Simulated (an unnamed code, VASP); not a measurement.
TiSi2 in VASP and in the unnamed code

INCAR

```
SYSTEM = TiSi2
  ALGO = Normal
  EDIFF = 1E-6
  ENCUT = 520
  GGA = PE
  ISIF = 2
  ISMEAR = -1
  LASPH = .True.
  LCHARG = .True.
  LELF = .True.
  LREAL = .False.
  LVHAR = .True.
  LWAVE = .False.
  NBANDS = 29
  NELM = 80
  PREC = Accurate
  SIGMA = 0.08
```

Contents of KPOINTS:

```
k-points
0
Gamma
  8 8 8
  0 0 0
```

The input POSCAR:

```
TiSi2
1.0
    0.0000000000      4.1591800000      4.2615000000
    2.4103650000      0.0000000000      4.2615000000
    2.4103650000      4.1591800000      0.0000000000
Ti Si
2 4
Direct
    0.7500000000      0.7500000000      0.7500000000
    0.5000000000      0.5000000000      0.5000000000
    0.0830000000      0.4170000000      0.0830000000
    0.4170000000      0.0830000000      0.4170000000
    0.1670000000      0.8330000000      0.1670000000
    0.8330000000      0.1670000000      0.8330000000
```

Input for the unnamed code:

```yaml
crystal:
  lattice:
    - [0.0, 4.15918, 4.2615]
    - [2.410365, 0.0, 4.2615]
    - [2.410365, 4.15918, 0.0]
  atoms:
    - { symbol: Ti, position: [0.75, 0.75, 0.75] }
    - { symbol: Ti, position: [0.5, 0.5, 0.5] }
    - { symbol: Si, position: [0.083, 0.417, 0.083] }
    - { symbol: Si, position: [0.417, 0.083, 0.417] }
    - { symbol: Si, position: [0.167, 0.833, 0.167] }
    - { symbol: Si, position: [0.833, 0.167, 0.833] }
kpoints:
  mp_grid: { grid: [8, 8, 8] }
  band_path:
    path:
      - [0.0, 0.0, 0.0]
      - [0.5, 0.0, 0.5]
      - [1.0, 0.5, 0.5]
      - [0.5, 0.5, 0.0]
      - [0.0, 0.0, 0.0]
      - [0.0, 0.4139432973, 0.4139432973]
      - [1.0, 0.5860567027, 0.5860567027]
      - [1.0, 0.5, 0.5]
      - [0.5, 0.0, 0.5]
    npoints: 5
scf:
  occupations: { method: fermi_dirac, width: 0.08 }
hamiltonian:
  xc: pbe
  pseudopotentials: { kind: all_electron, lapw: { basis_error: 0.0005 } }
output:
  forces: true
  stress: true
  eigenvalues: true
```

Change from the starting cell: equal xx and yy strain of +1 %.

Alike in both runs: task single point; functional PBE; k mesh 8 × 8 × 8; occupations fermi-dirac, width 0.08 eV; no spin polarisation.

|  | VASP | unnamed code |
| --- | --- | --- |
| version | VASP 6.6.1 | unnamed code |
| potentials or method | VASP PAW PBE potentials, release 64 (Ti_sv, Si), cutoff 520 eV | all-electron LAPW, scalar-relativistic |

The unnamed code gave:

```
pressure (GPa)                                                : -0.3
traceless stress, the component that is largest in VASP (GPa) : 1.38
rms of the force components (eV/Å)                            : 0.086
```

Q: Estimate VASP's values.

A: Pressure (GPa): -0.3; traceless stress, the component that is largest in VASP (GPa): 1.39; rms of the force components (eV/Å): 0.086.

Atom by atom the forces differ by 0.000 eV/Å (rms over components). The unnamed code ran all-electron here, and VASP with PAW potentials.

Run times:

|  | VASP | unnamed code |
| --- | --- | --- |
| wall time | not given | 44 s |
| run on | 1 core | 2 threads |
| processor | Intel Xeon Platinum 8488C (Sapphire Rapids) | AMD EPYC 7B13 (Zen 3) |
| launch command | `mpirun -np 1 vasp_std > vasp.out` | `dft run input.yaml --threads 2 --pin off --max-ram 6144MiB --backend cpu --events-out ev --progress --plain --runs-dir out` |

Each run was timed once on a host shared with other jobs, which can slow it. A run may also have computed things that aren't shown. The unnamed code was a development build.
